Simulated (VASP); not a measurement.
Set up this calculation in VASP 6.6.1, as the native input.

* Task: relaxation of cell and atoms
* Functional: LDA
* Potentials or basis: VASP PAW LDA potentials, release 64 (Rh_pv)
* Cutoff: 500 eV
* k mesh: 18 × 18 × 18
* Occupations: gaussian, width 0.1 eV
* Spin: no spin polarisation
* Dipole correction: no
* Further INCAR settings: ALGO = Normal; EDIFF = 1e-07; IBRION = 2; EDIFFG = -0.002; NSW = 100; ISIF = 3

The structure of Rh lies in POSCAR:

```
Rh
1.0
    0.0000000000      1.8900000000      1.8900000000
    1.8900000000      0.0000000000      1.8900000000
    1.8900000000      1.8900000000      0.0000000000
Rh
1
Direct
    0.0000000000      0.0000000000      0.0000000000
```

The input as run:

INCAR

```
PREC = Accurate ; ENCUT = 500
EDIFF = 1E-7 ; ISMEAR = 0
SIGMA = 0.1 ; LREAL = F
LASPH = T ; NELM = 120
ALGO = Normal ; ISIF = 3
LWAVE = F ; LCHARG = F
GGA = CA ; IBRION = 2
NSW = 100 ; EDIFFG = -0.002
GGA_COMPAT = F ; NELMIN = 4
```

KPOINTS

```
Automatic mesh
0
Gamma
  18 18 18
```

Potentials or basis: VASP PAW LDA potentials, release 64 (Rh_pv).

The run is started by

```console
$ cat potpaw_LDA.64/Rh_pv/POTCAR > POTCAR
$ mpirun -np 1 vasp_std > vasp.out
```

Results of the run:

```
Relaxed volume                        : 13.26 Å³/atom
Relaxed cell                          : a = 2.657 Å, b = 2.657 Å, c = 2.657 Å, α = 60.00°, β = 60.00°, γ = 60.00°
Space group after relaxing (to 0.1 Å) : Fm-3m (No. 225)
Energy gained by relaxing             : 4.1 meV/atom
Ionic steps                           : 4
Pressure after relaxing               : 0.0 GPa
Band gap on the k mesh                : zero (an odd number of electrons rules out a gap without spin polarisation)
```

Wall time 59 s on 1 thread of Intel Xeon 8481C (shared host), peak memory 0.14 GiB.
